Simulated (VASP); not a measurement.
# P: single point with PBE+D3(BJ)

System: P, a slab with vacuum.

```
P
1.0
     3.32283    0.00000    0.00000
     0.00000    4.16484    0.00000
     0.00000    0.00000   30.33768
P
4
Direct
  0.00000 0.57189 0.46426
  0.50000 0.92811 0.46426
  0.50000 0.07189 0.53574
  0.00000 0.42811 0.53574
```

This cell differs from its parent crystal: a layer taken out of the bulk.

| Item | Value |
| --- | --- |
| Program | VASP 6.6.1 |
| Task | single point |
| Functional | PBE |
| Dispersion | D3(BJ) |
| Potentials or basis | VASP PAW PBE potentials, release 64 (P) |
| Cutoff | 520 eV |
| k mesh | 10 × 8 × 1 |
| Occupations | gaussian, width 0.02 eV |
| Spin | no spin polarisation |

- Largest force: 0.204 eV/Å
- Band gap on the k mesh: 0.25 eV (least direct gap 0.33 eV)
- Dispersion energy per atom: -0.261 eV

Forces in eV/Å, atoms in the order of the input:
```
P    0.000  0.103  0.176
P    0.000 -0.103  0.176
P    0.000  0.103 -0.176
P    0.000 -0.103 -0.176
```

Levels at points of the mesh, in eV from the valence-band top:
```tsv
k point	band 7	band 8	band 9	band 10	band 11	band 12	band 13	band 14
(0.00, 0.00, 0.00)	-3.93	-2.37	-2.11	-0.08	0.25	1.22	2.52	3.60
(0.50, 0.00, 0.00)	-2.88	-2.88	-2.29	-2.29	1.29	1.29	1.43	1.43
(0.00, 0.50, 0.00)	-2.83	-2.83	-0.81	-0.81	1.82	1.82	2.82	2.82
(0.50, 0.50, 0.00)	-5.30	-5.30	-1.86	-1.86	2.18	2.18	5.04	5.04
```

Wall time 5.6 min on 1 thread of Intel(R) Xeon(R) Platinum 8488C (Sapphire Rapids), with other jobs on the host, peak memory 0.55 GiB.

Caveat: the cell differs from its parent crystal (a layer taken out of the bulk).
